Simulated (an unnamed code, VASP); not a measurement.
One calculation of Ba2Br, two programs

File INCAR:

```
SYSTEM = Ba2Br
PREC = Accurate ; ENCUT = 600
EDIFF = 1E-7 ; ISMEAR = 0
SIGMA = 0.1 ; LREAL = .FALSE.
LASPH = .TRUE. ; NELM = 100
ALGO = Normal ; ISIF = 3
LWAVE = .FALSE. ; LCHARG = .FALSE.
GGA = PE ; IBRION = 2
NSW = 100 ; EDIFFG = -0.01
```

The input KPOINTS:

```
Automatic mesh
0
G
  10 10 8
  0 0 0
```

POSCAR

```
Ba2Br
1.0
    4.7230179023      0.0000000000      0.0000000000
    0.0000000000      4.7230179023      0.0000000000
    0.0000000000      0.0000000000      6.4899430173
Ba Br
2 1
Direct
    0.0000000000      0.0000000000      0.0000000000
    0.5000000000      0.5000000000      0.5000000000
    0.5000000000      0.5000000000      0.0000000000
```

Input for the unnamed code:

```yaml
crystal:
  lattice:
    - [4.7230179023, 0.0, 0.0]
    - [0.0, 4.7230179023, 0.0]
    - [0.0, 0.0, 6.4899430173]
  atoms:
    - { symbol: Ba, position: [0.0, 0.0, 0.0] }
    - { symbol: Ba, position: [0.5, 0.5, 0.5] }
    - { symbol: Br, position: [0.5, 0.5, 0.0] }
basis:
  ecutwfc: 420
kpoints:
  mp_grid: { grid: [10, 10, 8] }
hamiltonian:
  xc: pbe
scf:
  occupations: { method: gaussian, width: 0.1 }
output:
  forces: true
  stress: true
  eigenvalues: true
relax:
  adjacent_minimum: "off"
  f_tol: 0.01
  max_steps: 80
  cell: { stress_tol: 0.05 }
```

Alike in both runs: task relaxation of cell and atoms; functional PBE; k mesh 10 × 10 × 8; occupations gaussian, width 0.1 eV; no spin polarisation.

|  | VASP | unnamed code |
| --- | --- | --- |
| version | VASP 6.6.1 | unnamed code |
| potentials or method | VASP PAW PBE potentials, release 64 (Ba_sv, Br) | scalar-relativistic, plane waves, PAW |
| plane-wave cutoff (eV) | 600 | 420 |
| valence electrons in the cell | 27 | 27 |

|  | VASP | unnamed code | unnamed code less VASP |
| --- | --- | --- | --- |
| gap on the k mesh at the Fermi level, each at its own relaxed structure (eV) | none | none | - |
| relaxed volume (Å³/atom) | 49.14 | 48.42 | -0.724 |
| relaxed length of the cell vector where the two differ most in proportion (Å) | 4.738 | 4.714 | -0.0247 |

A gap of «none» marks a metal or a gap that the smearing closes.

Neither program's run includes spin-orbit coupling.

Cost of the runs:

|  | unnamed code | VASP |
| --- | --- | --- |
| wall time | 89 s | not given |
| run on | 1 thread | 1 core |
| processor | Intel Xeon Platinum 8259CL (Skylake/Cascade Lake) | Intel Xeon 8259CL |
| launch command | `dft run input.yaml --threads 1 --pin off --max-ram 2560MiB --backend cpu --events-out ev --progress --plain --runs-dir out` | `mpirun -np 1 vasp_std > vasp.out` |

Each time is that of a single run on a shared host, so it is rough. The unnamed code's time covers its whole relaxation, of 4 steps. The unnamed code was a development build. These times show the scale of the cost.
